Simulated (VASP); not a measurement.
**MgCdTe2: single point with RPBE**

The system is MgCdTe2.

```
Cd Te Mg
1.0
     3.21941    3.21941    0.00000
    -3.21941    3.21941    0.00000
     0.00000    0.00000    6.48297
Cd Te Mg
1 2 1
Cartesian
  -0.0024 6.4220 6.4730
  -1.5966 4.8321 1.6452
  1.6015 4.7982 4.8800
  -0.0004 3.2046 3.2441
```

```yaml
Program: VASP 6.6.1
Task: single point
Functional: RPBE
Potentials_or_basis: VASP PAW PBE potentials, release 64 (Cd, Te, Mg)
Cutoff: 520 eV
k_mesh: 4 × 4 × 2
Occupations: fermi-dirac, width 0.05 eV
Spin: no spin polarisation
```

The pressure is 3.6 GPa. The largest force is 0.521 eV/Å and the band gap on the k mesh is 1.67 eV.

Forces on the atoms (eV/Å):
```
Cd   0.108  0.061  0.169
Te  -0.092 -0.120  0.277
Te   0.039  0.097 -0.510
Mg  -0.055 -0.038  0.064
```

Stress tensor (GPa, compression positive):
```
 3.71 -0.40 -0.05
-0.40  3.71 -0.10
-0.05 -0.10  3.37
```

Levels at points of the mesh, in eV from the valence-band top:
| k point | band 10 | band 11 | band 12 | band 13 | band 14 | band 15 | band 16 | band 17 |
| --- | --- | --- | --- | --- | --- | --- | --- | --- |
| (0.00, 0.00, 0.00) | -1.55 | -0.08 | -0.05 | 0.00 | 1.67 | 2.87 | 3.28 | 5.03 |
| (0.50, 0.00, 0.00) | -1.97 | -1.79 | -0.76 | -0.59 | 3.52 | 4.08 | 5.56 | 5.58 |
| (0.00, 0.50, 0.00) | -1.99 | -1.81 | -0.73 | -0.53 | 3.58 | 4.10 | 5.58 | 5.64 |
| (0.50, 0.50, 0.00) | -1.60 | -1.58 | -1.57 | -1.55 | 2.63 | 2.79 | 2.83 | 3.64 |
| (0.00, 0.00, 0.50) | -1.11 | -1.10 | -0.73 | -0.68 | 3.28 | 3.72 | 3.83 | 3.94 |
| (0.50, 0.00, 0.50) | -0.74 | -0.72 | -0.55 | -0.54 | 2.16 | 3.05 | 5.16 | 5.24 |
| (0.00, 0.50, 0.50) | -0.77 | -0.72 | -0.59 | -0.47 | 2.19 | 3.08 | 5.17 | 5.22 |
| (0.50, 0.50, 0.50) | -2.24 | -2.03 | -1.87 | -1.84 | 4.60 | 4.67 | 4.72 | 5.29 |

Wall time 80 s on 1 thread of Intel(R) Xeon(R) Processor (Emerald Rapids), with other jobs on the host, peak memory 0.26 GiB.

Caveat: the k points lie up to 0.48 Å⁻¹ apart; the PAW data sets were made with another functional, which shifts forces and pressure a little; spin-orbit coupling is left out, which moves the levels of the heavy elements. A k mesh can miss the band edges.
